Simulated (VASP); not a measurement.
Here is a VASP 6.6.1 calculation.

INCAR

```
ALGO = Normal ; EDIFF = 1E-7
ENCUT = 520 ; GGA = PE
ISIF = 2 ; ISMEAR = 0
LASPH = T ; LCHARG = T
LELF = T ; LREAL = F
LVHAR = T ; LWAVE = F
NBANDS = 22 ; NELM = 80
PREC = Accurate ; SIGMA = 0.1
```

The input KPOINTS:

```
k-points
0
Gamma
  21 21 16
```

File POSCAR:

```
YbB2
1.0
    3.3145359364      0.0000000000      0.0000000000
   -1.6572679682      2.8704723227      0.0000000000
    0.0000000000      0.0000000000      3.9786860375
Yb B
1 2
Direct
    0.0000000000      0.0000000000      0.0000000000
    0.3333333333      0.6666666667      0.5000000000
    0.6666666667      0.3333333333      0.5000000000
```

Potentials or basis: VASP PAW PBE potentials, release 64 (Yb, B).

Launch:

```bash
$ cat potpaw_PBE.64/Yb/POTCAR potpaw_PBE.64/B/POTCAR > POTCAR
$ mpirun -np 1 vasp_std > vasp.out
```

Problem. Estimate the pressure.

Solution. -10.4 GPa.

Problem. Estimate the band gap on the k mesh.

Solution. Zero (bands 15 and 16 overlap by 1.15 eV).

Stress tensor (GPa, compression positive):
```
-10.34   0.00   0.00
  0.00 -10.34   0.00
  0.00   0.00 -10.46
```

Caveat: the cell stands under tension; spin-orbit coupling is left out, which moves the levels of the heavy elements. Spin polarisation is off, so any magnetic state and its effect on volume and gap are missing.

Run time: the PBE single point behind this (3 atoms in its input) took 7.7 min on one MPI rank of Intel Xeon 6975P-C (Granite Rapids). The host was shared with other jobs, which can slow a run.
